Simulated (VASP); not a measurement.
## HgTe: single point with PBE

The system is HgTe.

```
Hg Te
1.0
     0.00000    3.39737    3.28916
     3.39737    0.00000    3.28916
     3.39737    3.39737    0.00000
Hg Te
1 1
Direct
  0.00000 0.00000 0.00000
  0.25000 0.25000 0.25000
```

This cell differs from its parent crystal: biaxial xy strain +3.3%.

```json
{
  "Program": "VASP 6.6.1",
  "Task": "single point",
  "Functional": "PBE",
  "Potentials or basis": "VASP PAW PBE potentials, release 64 (Hg, Te)",
  "Cutoff": "500 eV",
  "k mesh": "6 × 6 × 6",
  "Occupations": "fermi-dirac, width 0.02 eV",
  "Spin": "no spin polarisation"
}
```

```
Pressure               : -0.9 GPa
Band gap on the k mesh : 0.09 eV
```

Stress tensor (GPa, compression positive):
```
-1.07  0.00  0.00
 0.00 -1.07  0.00
 0.00  0.00 -0.63
```

Levels at points of the mesh, in eV from the valence-band top:
```csv
k point,band 7,band 8,band 9,band 10,band 11,band 12
"(0.00, 0.00, 0.00)",-0.97,0.00,0.00,0.09,4.45,4.46
"(0.50, 0.00, 0.00)",-4.73,-0.80,-0.68,0.72,5.09,5.24
"(0.50, 0.50, 0.00)",-4.70,-1.85,-1.85,1.79,2.74,7.98
"(0.50, 0.00, 0.50)",-4.83,-1.77,-1.71,2.00,2.85,7.79
```

Wall time 54 s on 1 thread of AMD EPYC 7R13, with other jobs on the host, peak memory 0.22 GiB.

Caveat: the cell differs from its parent crystal (biaxial xy strain +3.3%); spin-orbit coupling is left out, which moves the levels of the heavy elements.
